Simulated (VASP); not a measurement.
# As in VASP: single point with revPBE+D3(BJ)

Aim: the single point of As with revPBE+D3(BJ).

All numbers are computed with VASP 6.6.1; they aren't measurements. Logs are shortened: lines on timing, memory, paths and dates and some standing lists are left out, and cuts for length are marked.

## Step 1: The cell of the first run

The cell holds a sheet with vacuum, 2 atoms: a = 3.565 Å, b = 3.565 Å, c = 26.600 Å, α = 90.00°, β = 90.00°, γ = 120.00°.

## Step 2: Single point, revPBE+D3(BJ)

File INCAR:

```
  PREC = Accurate
  ENCUT = 400
  EDIFF = 1E-6
  ISMEAR = 0
  SIGMA = 0.03
  LREAL = False
  LASPH = True
  NELM = 120
  ALGO = Normal
  ISIF = 2
  LWAVE = False
  LCHARG = False
  LDIPOL = True
  IDIPOL = 3
  DIPOL = 0.5 0.5 0.289
  GGA = RE
  IVDW = 12
  NBANDS = 12
  GGA_COMPAT = False
  NELMDL = -8
```

File KPOINTS:

```
regular mesh
0
Gamma
  12 12 1
```

File POSCAR:

```
As
1.0
    3.5650563838      0.0000000000      0.0000000000
   -1.7825281919      3.0874293943      0.0000000000
    0.0000000000      0.0000000000     26.6000000028
As
2
Direct
    0.3333333333      0.6666666667      0.2630698106
    0.6666666667      0.3333333333      0.3158775578
```

Potentials or basis: VASP PAW PBE potentials, release 64 (As).

Command:

```bash
cat potpaw_PBE.64/As/POTCAR > POTCAR
mpirun -np 1 vasp_std > vasp.out
```

OUTCAR:

```text
PREC = Accurate
   ENCUT = 400
   EDIFF = 1E-6
   ISMEAR = 0
   LREAL = False
   LASPH = True
   NELM = 120
   ISIF = 2
   GGA = RE
   IVDW = 12
   NELMDL = -8
 IVDW          = 12

 ion  position               nearest neighbor table
   1  0.333  0.667  0.263-   2 2.49   2 2.49   2 2.49
   2  0.667  0.333  0.316-   1 2.49   1 2.49   1 2.49

  LATTYP: Found a hexagonal cell.
 ALAT       =     3.5650563838
 C/A-ratio  =     7.4613125682

  Lattice vectors:

 A1 = (   3.5650563838,   0.0000000000,   0.0000000000)
 A2 = (  -1.7825281919,   3.0874293943,   0.0000000000)
 A3 = (   0.0000000000,   0.0000000000,  26.6000000028)

Analysis of symmetry for initial positions (statically):
=====================================================================
 Subroutine PRICEL returns:
 Original cell was already a primitive cell.

 Routine SETGRP: Setting up the symmetry group for a
 hexagonal supercell.

 Subroutine GETGRP returns: Found 12 space group operations
 (whereof  6 operations were pure point group operations)
 out of a pool of 24 trial point group operations.

The static configuration has the point symmetry C_3v.
 The point group associated with its full space group is D_3d.

Analysis of symmetry for dynamics (positions and initial velocities):
=====================================================================
 Subroutine PRICEL returns:
 Original cell was already a primitive cell.

 Routine SETGRP: Setting up the symmetry group for a
 hexagonal supercell.

 Subroutine GETGRP returns: Found 12 space group operations
 (whereof  6 operations were pure point group operations)
 out of a pool of 24 trial point group operations.

The dynamic configuration has the point symmetry C_3v.
 The point group associated with its full space group is D_3d.

 Subroutine INISYM returns: Found 12 space group operations
 (whereof  6 operations are pure point group operations),
 and found     1 'primitive' translations

----------------------------------------------------------------------------------------

                                     Primitive cell

  volume of cell :     292.7825

  direct lattice vectors                    reciprocal lattice vectors
     3.565056384  0.000000000  0.000000000     0.280500472  0.161947023  0.000000000
    -1.782528192  3.087429394  0.000000000     0.000000000  0.323894047  0.000000000
     0.000000000  0.000000000 26.600000003     0.000000000  0.000000000  0.037593985

  length of vectors
     3.565056384  3.565056384 26.600000003     0.323894047  0.323894047  0.037593985

  position of ions in fractional coordinates (direct lattice)
     0.333333333  0.666666667  0.263069811
     0.666666667  0.333333333  0.315877558

  ion indices of the primitive-cell ions
   primitive index   ion index
                 1           1
                 2           2

----------------------------------------------------------------------------------------

 KPOINTS: regular mesh

Automatic generation of k-mesh.
 Grid dimensions read from file:
 generate k-points for:   12   12    1

 Generating k-lattice:

  Cartesian coordinates                     Fractional coordinates (reciprocal lattice)
     0.023375039  0.013495585  0.000000000     0.083333333  0.000000000  0.000000000
     0.000000000  0.026991171  0.000000000     0.000000000  0.083333333  0.000000000
     0.000000000  0.000000000  0.037593985     0.000000000  0.000000000  1.000000000

  Length of vectors
     0.026991171  0.026991171  0.037593985

  Shift w.r.t. Gamma in fractional coordinates (k-lattice)
     0.000000000  0.000000000  0.000000000

 Subroutine IBZKPT returns following result:
 ===========================================

 Found     19 irreducible k-points:

 Following reciprocal coordinates:
            Coordinates               Weight
  0.000000  0.000000  0.000000      1.000000
  0.083333  0.000000  0.000000      6.000000
  0.166667  0.000000  0.000000      6.000000
  0.250000  0.000000  0.000000      6.000000
  0.333333  0.000000  0.000000      6.000000
  0.416667 -0.000000  0.000000      6.000000
[... 11 lines left out ...]
  0.333333  0.250000  0.000000     12.000000
  0.333333  0.333333  0.000000      2.000000
   k-points           NKPTS =     19   k-points in BZ     NKDIM =     19   number of bands    NBANDS=     12
   number of dos      NEDOS =    301   number of ions     NIONS =      2
   total plane-waves  NPLWV = 103680
   dimension x,y,z NGX =    24 NGY =   24 NGZ =  180
   dimension x,y,z NGXF=    48 NGYF=   48 NGZF=  360
   ions per type =               2
   NGX,Y,Z   is equivalent  to a cutoff of  11.19, 11.19, 11.25 a.u.
   NGXF,Y,Z  is equivalent  to a cutoff of  22.38, 22.38, 22.50 a.u.
 SYSTEM =  unknown system
   PREC   = accura    normal or accurate (medium, high low for compatibility)
   ISTART =      0    job   : 0-new  1-cont  2-samecut
   ICHARG =      2    charge: 1-file 2-atom 10-const
   ISPIN  =      1    spin polarized calculation?
   LNONCOLLINEAR =      F non collinear calculations
   LSORBIT =      F    spin-orbit coupling
   LASPH  =      T    aspherical Exc in radial PAW
   ENCUT  =  400.0 eV  29.40 Ry    5.42 a.u.   5.81  5.81 43.38*2*pi/ulx,y,z
   NELM   =    120;   NELMIN=  2; NELMDL= -8     # of ELM steps
   EDIFF  = 0.1E-05   stopping-criterion for ELM
   LREAL  =      F    real-space projection
   EDIFFG = 0.1E-04   stopping-criterion for IOM
   NSW    =      0    number of steps for IOM
   IBRION =     -1    ionic relax: 0-MD 1-quasi-New 2-CG
   NFREE  =      0    steps in history (QN), initial steepest desc. (CG)
   ISIF   =      2    stress and relaxation
   ISYM   =      2    0-nonsym 1-usesym 2-fastsym
   POTIM  = 0.5000    time-step for ionic-motion
   TEBEG  =    0.0;   TEEND  =   0.0 temperature during run
   PSTRESS=    0.0 pullay stress
   NELECT =      10.0000    total number of electrons
   NUPDOWN=      -1.0000    fix difference up-down
   EMIN   =  10.00;   EMAX   =-10.00  energy-range for DOS
   EFERMI =   0.00;   METHOD = LEGACY
   ISMEAR =     0;   SIGMA  =   0.03  broadening in eV -4-tet -1-fermi 0-gaus
   EFERMI_NEDOS =   21; number of points for ismear=-14 and -15
   IALGO  =     38    algorithm
   IMIX   =      4    mixing-type and parameters
     AMIX     =   0.40;   BMIX     =  1.00
     AMIX_MAG =   1.60;   BMIX_MAG =  1.00
  volume/ion in A,a.u.               =     146.39       987.90
  Fermi-wavevector in a.u.,A,eV,Ry     =   0.531161  1.003749  3.838644  0.282132
  Thomas-Fermi vector in A             =   1.554058
   LORBIT       =      0    0 simple, 1 ext, 2 COOP (PROOUT), +10 PAW based schemes
   GGA     = RE    functional components
   LHFCALC =     F    Hartree Fock is set to
   AEXX    =    0.0000 exact exchange contribution
   IVDW    =    12    specifies the selected vdW correction
   LEPSILON=     F    determine dielectric tensor
   LRPA    =     F    only Hartree local field effects (RPA)
 non-spin polarized calculation
 Gauss-broadening in eV      SIGMA  =   0.03
  energy-cutoff  :      400.00
  volume of cell :      292.78
 maximum number of plane-waves:      5356
 NGX is ok and might be reduce to    24

 dipolmoment           0.000000      0.000000     -0.000005 electrons x Angstroem

 number of electron      10.0000000 magnetization

 dipolmoment           0.000000      0.000000      0.000002 electrons x Angstroem

 Free energy of the ion-electron system (eV)
  ---------------------------------------------------
  ext. energy  EPLUGINS =         0.00000000
  ---------------------------------------------------
  free energy    TOTEN  =        -8.82558039 eV

  energy without entropy =       -8.82558039  energy(sigma->0) =       -8.82558039

 E-fermi :  -3.5237     XC(G=0):  -1.9971

 val. band max:       -3.7083322532   @ k =   0.0000   0.0000   0.0000
 cond. band min:      -2.1494167391   @ k =   0.3333   0.0000   0.0000
 fundamental gap:      1.5589155141
 Fermi energy:        -3.5236573420

 k-point     1 :       0.0000    0.0000    0.0000
  band No.  band energies     occupation
      1     -17.4118      2.00000
      2     -11.0281      2.00000
      3      -4.4523      2.00000
      4      -3.7083      2.00000
      5      -3.7083      2.00000
      6      -1.6022      0.00000
      7      -0.2030      0.00000
      8      -0.2030      0.00000
      9       0.9151      0.00000
     10       1.1311      0.00000
     11       1.5672      0.00000
     12       1.8681      0.00000

 k-point     2 :       0.0833    0.0000    0.0000
  band No.  band energies     occupation
      1     -17.3167      2.00000
      2     -11.0074      2.00000
      3      -4.6195      2.00000
      4      -4.4045      2.00000
      5      -3.9247      2.00000
      6      -1.0253      0.00000
      7      -0.2864      0.00000
      8       0.0135      0.00000
      9       1.0587      0.00000
     10       1.2450      0.00000
     11       1.6770      0.00000
     12       1.9819      0.00000

 k-point     3 :       0.1667    0.0000    0.0000
  band No.  band energies     occupation
      1     -17.0343      2.00000
      2     -10.9922      2.00000
      3      -5.9977      2.00000
      4      -4.4017      2.00000
      5      -4.2982      2.00000
      6      -1.4415      0.00000
      7       0.4294      0.00000
      8       0.4309      0.00000
      9       1.4137      0.00000
     10       1.6094      0.00000
     11       2.0047      0.00000
     12       2.3120      0.00000

 k-point     4 :       0.2500    0.0000    0.0000
  band No.  band energies     occupation
      1     -16.5743      2.00000
      2     -11.1477      2.00000
      3      -7.0685      2.00000
      4      -4.9039      2.00000
      5      -4.2851      2.00000
      6      -2.0094      0.00000
      7       0.6124      0.00000
      8       0.7196      0.00000
      9       1.7757      0.00000
     10       2.1389      0.00000
     11       2.5449      0.00000
     12       2.8204      0.00000

 k-point     5 :       0.3333    0.0000    0.0000
  band No.  band energies     occupation
      1     -15.9631      2.00000
      2     -11.6814      2.00000
      3      -7.5153      2.00000
      4      -5.3105      2.00000
      5      -4.6047      2.00000
      6      -2.1494      0.00000
      7       0.0828      0.00000
      8       0.8043      0.00000
      9       2.4627      0.00000
     10       2.6775      0.00000
     11       3.2265      0.00000
     12       3.5663      0.00000
[... 153 lines left out ...]
      1     -14.5985      2.00000
      2     -13.0480      2.00000
      3      -7.6189      2.00000
      4      -6.3109      2.00000
      5      -5.4329      2.00000
      6      -1.1618      0.00000
      7      -0.0397      0.00000
      8       0.3989      0.00000
      9       3.0436      0.00000
     10       4.8660      0.00000
     11       4.9825      0.00000
     12       5.2424      0.00000

 k-point    17 :       0.2500    0.2500    0.0000
  band No.  band energies     occupation
      1     -15.0537      2.00000
      2     -12.4757      2.00000
      3      -7.5849      2.00000
      4      -6.8185      2.00000
      5      -4.9041      2.00000
      6      -1.1940      0.00000
      7      -0.2834      0.00000
      8       1.2128      0.00000
      9       3.6875      0.00000
     10       3.7352      0.00000
     11       4.2877      0.00000
     12       4.5570      0.00000

 k-point    18 :       0.3333    0.2500    0.0000
  band No.  band energies     occupation
      1     -14.3943      2.00000
      2     -13.1392      2.00000
      3      -8.0075      2.00000
      4      -6.3275      2.00000
      5      -5.4027      2.00000
      6      -1.5916      0.00000
      7       0.3176      0.00000
      8       0.9485      0.00000
      9       4.0562      0.00000
     10       4.6363      0.00000
     11       4.7460      0.00000
     12       5.2867      0.00000

 k-point    19 :       0.3333    0.3333    0.0000
  band No.  band energies     occupation
      1     -13.7484      2.00000
      2     -13.7484      2.00000
      3      -8.2479      2.00000
      4      -5.8449      2.00000
      5      -5.8449      2.00000
      6      -1.8452      0.00000
      7       0.8084      0.00000
      8       0.8084      0.00000
      9       4.3832      0.00000
     10       5.3078      0.00000
     11       5.3078      0.00000
     12       6.0430      0.00000

------------------------ aborting loop because EDIFF is reached ----------------------------------------

 vacuum level on the upper side and lower side of the slab       (xc-potential included)        -0.007        -0.007

 Edisp (eV)   -0.86650

 E8    (eV) :    -0.6226

  FORCE on cell =-STRESS in cart. coord.  units (eV):
  Direction    XX          YY          ZZ          XY          YZ          ZX
  --------------------------------------------------------------------------------------
  -------------------------------------------------------------------------------------
  Total       0.05981     0.05981     0.10434     0.00000     0.00000     0.00000
  in kB       0.32727     0.32727     0.57098     0.00000     0.00000     0.00000
  external pressure =        0.41 kB  Pullay stress =        0.00 kB

 VOLUME and BASIS-vectors are now :
 -----------------------------------------------------------------------------
  energy-cutoff  :      400.00
  volume of cell :      292.78
      direct lattice vectors                 reciprocal lattice vectors
     3.565056384  0.000000000  0.000000000     0.280500472  0.161947023  0.000000000
    -1.782528192  3.087429394  0.000000000     0.000000000  0.323894047  0.000000000
     0.000000000  0.000000000 26.600000003     0.000000000  0.000000000  0.037593985

 POSITION                                       TOTAL-FORCE (eV/Angst)
 -----------------------------------------------------------------------------------
     -0.00000      2.05829      6.99766        -0.000000      0.000000     -0.078822
      1.78253      1.02914      8.40234         0.000000      0.000000      0.078822
 -----------------------------------------------------------------------------------
    total drift:                               -0.000000     -0.000000      0.000010

  FREE ENERGIE OF THE ION-ELECTRON SYSTEM (eV)
  ---------------------------------------------------
  free  energy   TOTEN  =        -9.6920796197 eV

  energy  without entropy=       -9.6920796197  energy(sigma->0) =       -9.69207962

 vacuum level on the upper side and lower side of the slab         1.429         1.429
```

It used 50 s of CPU time on 1 thread of Intel Xeon 8481C, on a shared host.

What came out:

| Property | Result |
| --- | --- |
| Free energy | -9.6921 eV |
| Largest force | 0.079 eV/Å |
| Band gap on the k mesh | 1.56 eV (least direct gap 2.11 eV) |
| Dispersion energy per atom | -0.433 eV |

Forces on the atoms (eV/Å):
```
As   0.000  0.000 -0.079
As   0.000  0.000  0.079
```

Levels at points of the mesh, in eV from the valence-band top:
```tsv
k point	band 3	band 4	band 5	band 6	band 7	band 8
(0.00, 0.00, 0.00)	-0.74	0.00	0.00	2.11	3.51	3.51
(0.50, 0.00, 0.00)	-3.57	-1.95	-1.73	1.95	3.02	4.48
```

Caveat: the PAW data sets were made with another functional, which shifts forces and pressure a little.
